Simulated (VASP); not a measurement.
# CsBa3 (Fm-3m) in VASP: relaxation of the atoms with PBE

Aim: the relaxation of the atoms of CsBa3 with PBE.

Everything below comes from runs of VASP 6.6.1. Logs are shortened: lines on timing, memory, paths and dates and some standing lists are left out, and cuts for length are marked.

## Step 1: The cell of the first run

Symmetry: Fm-3m, No. 225, cubic system. The conventional cell has a = 10.443 Å, b = 10.443 Å, c = 10.443 Å, α = 90.00°, β = 90.00°, γ = 90.00°.

## Step 2: Relaxation of the atoms, PBE

The input, INCAR:

```
PREC = Accurate
ENCUT = 520
EDIFF = 1E-6
ISMEAR = -1
SIGMA = 0.05
LREAL = F
LASPH = T
NELM = 80
ALGO = Normal
ISIF = 2
LWAVE = F
LCHARG = F
GGA = PE
IBRION = 2
NSW = 60
EDIFFG = -0.01
```

The input, KPOINTS:

```
regular mesh
0
Gamma
  4 4 4
```

The input, POSCAR:

```
CsBa3
1.0
    0.0000000000      5.2212840000      5.2212840000
    5.2212840000      0.0000000000      5.2212840000
    5.2212840000      5.2212840000      0.0000000000
Ba Cs
3 1
Direct
    0.5000000000      0.5000000000      0.5000000000
    0.7500000000      0.7500000000      0.7500000000
    0.2500000000      0.2500000000      0.2500000000
    0.0000000000      0.0000000000      0.0000000000
```

Potentials or basis: VASP PAW PBE potentials, release 64 (Ba_sv, Cs_sv).

Launch:

```
cat potpaw_PBE.64/Ba_sv/POTCAR potpaw_PBE.64/Cs_sv/POTCAR > POTCAR
mpirun -np 1 vasp_std > vasp.out
```

OUTCAR:

```text
PREC = Accurate
   ENCUT = 520
   EDIFF = 1E-6
   ISMEAR = -1
   LREAL = F
   LASPH = T
   NELM = 80
   ISIF = 2
   GGA = PE
   IBRION = 2
   NSW = 60
   EDIFFG = -0.01

 ion  position               nearest neighbor table
   1  0.500  0.500  0.500-   3 4.52   3 4.52   3 4.52   2 4.52   2 4.52   2 4.52   3 4.52   2 4.52

   2  0.750  0.750  0.750-   1 4.52   1 4.52   1 4.52   1 4.52
   3  0.250  0.250  0.250-   1 4.52   1 4.52   1 4.52   1 4.52
   4  0.000  0.000  0.000-

  LATTYP: Found a face centered cubic cell.
 ALAT       =    10.4425680000

  Lattice vectors:

 A1 = (   0.0000000000,   5.2212840000,   5.2212840000)
 A2 = (   5.2212840000,   0.0000000000,   5.2212840000)
 A3 = (   5.2212840000,   5.2212840000,   0.0000000000)

Analysis of symmetry for initial positions (statically):
=====================================================================
 Subroutine PRICEL returns:
 Original cell was already a primitive cell.

 Routine SETGRP: Setting up the symmetry group for a
 face centered cubic supercell.

 Subroutine GETGRP returns: Found 48 space group operations
 (whereof 48 operations were pure point group operations)
 out of a pool of 48 trial point group operations.

The static configuration has the point symmetry O_h .

Analysis of symmetry for dynamics (positions and initial velocities):
=====================================================================
 Subroutine PRICEL returns:
 Original cell was already a primitive cell.

 Routine SETGRP: Setting up the symmetry group for a
 face centered cubic supercell.

 Subroutine GETGRP returns: Found 48 space group operations
 (whereof 48 operations were pure point group operations)
 out of a pool of 48 trial point group operations.

The dynamic configuration has the point symmetry O_h .

 Subroutine INISYM returns: Found 48 space group operations
 (whereof 48 operations are pure point group operations),
 and found     1 'primitive' translations

----------------------------------------------------------------------------------------

                                     Primitive cell

  volume of cell :     284.6833

  direct lattice vectors                    reciprocal lattice vectors
     0.000000000  5.221284000  5.221284000    -0.095761885  0.095761885  0.095761885
     5.221284000  0.000000000  5.221284000     0.095761885 -0.095761885  0.095761885
     5.221284000  5.221284000  0.000000000     0.095761885  0.095761885 -0.095761885

  length of vectors
     7.384010646  7.384010646  7.384010646     0.165864451  0.165864451  0.165864451

  position of ions in fractional coordinates (direct lattice)
     0.500000000  0.500000000  0.500000000
     0.750000000  0.750000000  0.750000000
     0.250000000  0.250000000  0.250000000
     0.000000000  0.000000000  0.000000000

  ion indices of the primitive-cell ions
   primitive index   ion index
                 1           1
                 2           2
                 3           3
                 4           4

----------------------------------------------------------------------------------------

 KPOINTS: regular mesh

Automatic generation of k-mesh.
 Grid dimensions read from file:
 generate k-points for:    4    4    4

 Generating k-lattice:

  Cartesian coordinates                     Fractional coordinates (reciprocal lattice)
    -0.023940471  0.023940471  0.023940471     0.250000000  0.000000000  0.000000000
     0.023940471 -0.023940471  0.023940471     0.000000000  0.250000000  0.000000000
     0.023940471  0.023940471 -0.023940471     0.000000000  0.000000000  0.250000000

  Length of vectors
     0.041466113  0.041466113  0.041466113

  Shift w.r.t. Gamma in fractional coordinates (k-lattice)
     0.000000000  0.000000000  0.000000000

 Subroutine IBZKPT returns following result:
 ===========================================

 Found      8 irreducible k-points:

 Following reciprocal coordinates:
            Coordinates               Weight
  0.000000  0.000000  0.000000      1.000000
  0.250000  0.000000  0.000000      8.000000
  0.500000  0.000000  0.000000      4.000000
  0.250000  0.250000  0.000000      6.000000
  0.500000  0.250000  0.000000     24.000000
 -0.250000  0.250000  0.000000     12.000000
  0.500000  0.500000  0.000000      3.000000
 -0.250000  0.500000  0.250000      6.000000
   k-points           NKPTS =      8   k-points in BZ     NKDIM =      8   number of bands    NBANDS=     23
   number of dos      NEDOS =    301   number of ions     NIONS =      4
   total plane-waves  NPLWV = 175616
   dimension x,y,z NGX =    56 NGY =   56 NGZ =   56
   dimension x,y,z NGXF=   112 NGYF=  112 NGZF=  112
   ions per type =               3   1
   NGX,Y,Z   is equivalent  to a cutoff of  12.61, 12.61, 12.61 a.u.
   NGXF,Y,Z  is equivalent  to a cutoff of  25.22, 25.22, 25.22 a.u.
 SYSTEM =  unknown system
   PREC   = accura    normal or accurate (medium, high low for compatibility)
   ISTART =      0    job   : 0-new  1-cont  2-samecut
   ICHARG =      2    charge: 1-file 2-atom 10-const
   ISPIN  =      1    spin polarized calculation?
   LNONCOLLINEAR =      F non collinear calculations
   LSORBIT =      F    spin-orbit coupling
   LASPH  =      T    aspherical Exc in radial PAW
   ENCUT  =  520.0 eV  38.22 Ry    6.18 a.u.  13.73 13.73 13.73*2*pi/ulx,y,z
   NELM   =     80;   NELMIN=  2; NELMDL= -5     # of ELM steps
   EDIFF  = 0.1E-05   stopping-criterion for ELM
   LREAL  =      F    real-space projection
   EDIFFG = -.1E-01   stopping-criterion for IOM
   NSW    =     60    number of steps for IOM
   IBRION =      2    ionic relax: 0-MD 1-quasi-New 2-CG
   NFREE  =      1    steps in history (QN), initial steepest desc. (CG)
   ISIF   =      2    stress and relaxation
   ISYM   =      2    0-nonsym 1-usesym 2-fastsym
   POTIM  = 0.5000    time-step for ionic-motion
   TEBEG  =    0.0;   TEEND  =   0.0 temperature during run
   PSTRESS=    0.0 pullay stress
   NELECT =      39.0000    total number of electrons
   NUPDOWN=      -1.0000    fix difference up-down
   EMIN   =  10.00;   EMAX   =-10.00  energy-range for DOS
   EFERMI =   0.00;   METHOD = LEGACY
   ISMEAR =    -1;   SIGMA  =   0.05  broadening in eV -4-tet -1-fermi 0-gaus
   EFERMI_NEDOS =   21; number of points for ismear=-14 and -15
   IALGO  =     38    algorithm
   IMIX   =      4    mixing-type and parameters
     AMIX     =   0.40;   BMIX     =  1.00
     AMIX_MAG =   1.60;   BMIX_MAG =  1.00
  volume/ion in A,a.u.               =      71.17       480.28
  Fermi-wavevector in a.u.,A,eV,Ry     =   0.843935  1.594806  9.690429  0.712226
  Thomas-Fermi vector in A             =   1.958883
   LORBIT       =      0    0 simple, 1 ext, 2 COOP (PROOUT), +10 PAW based schemes
   GGA     = PE    functional components
   LHFCALC =     F    Hartree Fock is set to
   AEXX    =    0.0000 exact exchange contribution
   IVDW    =     0    specifies the selected vdW correction
   LEPSILON=     F    determine dielectric tensor
   LRPA    =     F    only Hartree local field effects (RPA)
 conjugate gradient relaxation of ions
 non-spin polarized calculation
  energy-cutoff  :      520.00
  volume of cell :      284.68
 maximum number of plane-waves:      7727
 NGX is ok and might be reduce to    56

 number of electron      39.0000000 magnetization

 Free energy of the ion-electron system (eV)
  ---------------------------------------------------
  ext. energy  EPLUGINS =         0.00000000
  ---------------------------------------------------
  free energy    TOTEN  =        -5.97350287 eV

  energy without entropy =       -5.90077035  energy(sigma->0) =       -5.93713661

 E-fermi :   1.3288     XC(G=0):  -6.9766

 val. band max:        1.3021261848   @ k =   0.2500   0.2500   0.0000
 cond. band min:       1.3446758429   @ k =  -0.2500   0.2500   0.0000
 fundamental gap:      0.0425496581
 Fermi energy:         1.3287712637

 k-point     1 :       0.0000    0.0000    0.0000
  band No.  band energies     occupation
      1     -27.9328      2.00000
      2     -27.9267      2.00000
      3     -27.7832      2.00000
      4     -21.4812      2.00000
      5     -13.1034      2.00000
      6     -13.1034      2.00000
[... 15 lines left out ...]
     22       1.9363      0.00001
     23       1.9385      0.00001

 k-point     2 :       0.2500    0.0000    0.0000
  band No.  band energies     occupation
      1     -27.9315      2.00000
      2     -27.9273      2.00000
      3     -27.7838      2.00000
      4     -21.4813      2.00000
      5     -13.1259      2.00000
      6     -13.1210      2.00000
[... 15 lines left out ...]
     22       1.9237      0.00001
     23       1.9508      0.00001

 k-point     3 :       0.5000    0.0000    0.0000
  band No.  band energies     occupation
      1     -27.9293      2.00000
      2     -27.9289      2.00000
      3     -27.7844      2.00000
      4     -21.4814      2.00000
      5     -13.1297      2.00000
      6     -13.1297      2.00000
[... 15 lines left out ...]
     22       1.7788      0.00025
     23       1.7789      0.00025

 k-point     4 :       0.2500    0.2500    0.0000
  band No.  band energies     occupation
      1     -27.9312      2.00000
      2     -27.9274      2.00000
      3     -27.7840      2.00000
      4     -21.4813      2.00000
      5     -13.1430      2.00000
      6     -13.1430      2.00000
[... 15 lines left out ...]
     22       1.9759      0.00000
     23       1.9759      0.00000

 k-point     5 :       0.5000    0.2500    0.0000
  band No.  band energies     occupation
      1     -27.9296      2.00000
      2     -27.9284      2.00000
      3     -27.7846      2.00000
      4     -21.4814      2.00000
      5     -13.1501      2.00000
      6     -13.1452      2.00000
[... 15 lines left out ...]
     22       2.1271      0.00000
     23       2.1519      0.00000

 k-point     6 :      -0.2500    0.2500    0.0000
  band No.  band energies     occupation
      1     -27.9301      2.00000
      2     -27.9282      2.00000
      3     -27.7844      2.00000
      4     -21.4814      2.00000
      5     -13.1400      2.00000
      6     -13.1327      2.00000
[... 15 lines left out ...]
     22       1.8371      0.00008
     23       1.9977      0.00000

 k-point     7 :       0.5000    0.5000    0.0000
  band No.  band energies     occupation
      1     -27.9297      2.00000
      2     -27.9282      2.00000
      3     -27.7848      2.00000
      4     -21.4814      2.00000
      5     -13.1642      2.00000
      6     -13.1642      2.00000
[... 15 lines left out ...]
     22       2.1127      0.00000
     23       2.1127      0.00000

 k-point     8 :      -0.2500    0.5000    0.2500
  band No.  band energies     occupation
      1     -27.9289      2.00000
      2     -27.9289      2.00000
      3     -27.7848      2.00000
      4     -21.4814      2.00000
      5     -13.1632      2.00000
      6     -13.1191      2.00000
[... 15 lines left out ...]
     22       2.0036      0.00000
     23       2.2395      0.00000

------------------------ aborting loop because EDIFF is reached ----------------------------------------

  FORCE on cell =-STRESS in cart. coord.  units (eV):
  Direction    XX          YY          ZZ          XY          YZ          ZX
  --------------------------------------------------------------------------------------
  -------------------------------------------------------------------------------------
  Total        0.1275597      0.1275597      0.1275597      0.0000000      0.0000000      0.0000000
  in kB        0.7178968      0.7178968      0.7178968      0.0000000      0.0000000      0.0000000
  external PRESSURE =       0.7178968 kB  Pullay stress =       0.0000000 kB

 VOLUME and BASIS-vectors are now :
 -----------------------------------------------------------------------------
  energy-cutoff  :      520.00
  volume of cell :      284.68
      direct lattice vectors                 reciprocal lattice vectors
     0.000000000  5.221284000  5.221284000    -0.095761885  0.095761885  0.095761885
     5.221284000  0.000000000  5.221284000     0.095761885 -0.095761885  0.095761885
     5.221284000  5.221284000  0.000000000     0.095761885  0.095761885 -0.095761885

 POSITION                                       TOTAL-FORCE (eV/Angst)
 -----------------------------------------------------------------------------------
      5.22128      5.22128      5.22128        -0.000000     -0.000000      0.000000
      7.83193      7.83193      7.83193         0.000000      0.000000     -0.000000
      2.61064      2.61064      2.61064        -0.000000     -0.000000      0.000000
      0.00000      0.00000      0.00000        -0.000000     -0.000000      0.000000
 -----------------------------------------------------------------------------------
    total drift:                               -0.000000      0.000000      0.000000

  FREE ENERGIE OF THE ION-ELECTRON SYSTEM (eV)
  ---------------------------------------------------
  free  energy   TOTEN  =        -5.9735028726 eV

  energy  without entropy=       -5.9007703541  energy(sigma->0) =       -5.93713661

 reached required accuracy - stopping structural energy minimisation
```

Wall time 89 s (1 thread of Intel Xeon (Emerald Rapids), shared host); peak memory 0.42 GiB.

Results:

| Quantity | Value |
| --- | --- |
| Free energy | -5.9735 eV |
| Pressure after relaxing | 0.1 GPa |
| Band gap on the k mesh | zero (an odd number of electrons rules out a gap without spin polarisation) |

Final structure:
```
CELL_PARAMETERS angstrom
0.00000 5.22128 5.22128
5.22128 0.00000 5.22128
5.22128 5.22128 0.00000
ATOMIC_POSITIONS crystal
Ba 0.50000 0.50000 0.50000
Ba 0.75000 0.75000 0.75000
Ba 0.25000 0.25000 0.25000
Cs 0.00000 0.00000 0.00000
```

Levels at points of the mesh, in eV from the Fermi level:
```tsv
k point	band 16	band 17	band 18	band 19	band 20	band 21	band 22	band 23
(0.00, 0.00, 0.00)	-9.69	-2.48	-0.26	-0.26	0.60	0.60	0.61	0.61
(0.50, 0.00, 0.00)	-9.68	-1.25	-1.01	0.35	0.35	0.39	0.45	0.45
(0.50, 0.50, 0.00)	-9.68	-0.86	-0.83	-0.72	-0.42	0.68	0.78	0.78
```

Caveat: the relaxation stopped at its first step, so nothing moved; spin-orbit coupling is left out, which moves the levels of the heavy elements.

The gap in the log of VASP goes by the Fermi energy; the results here count the filled bands.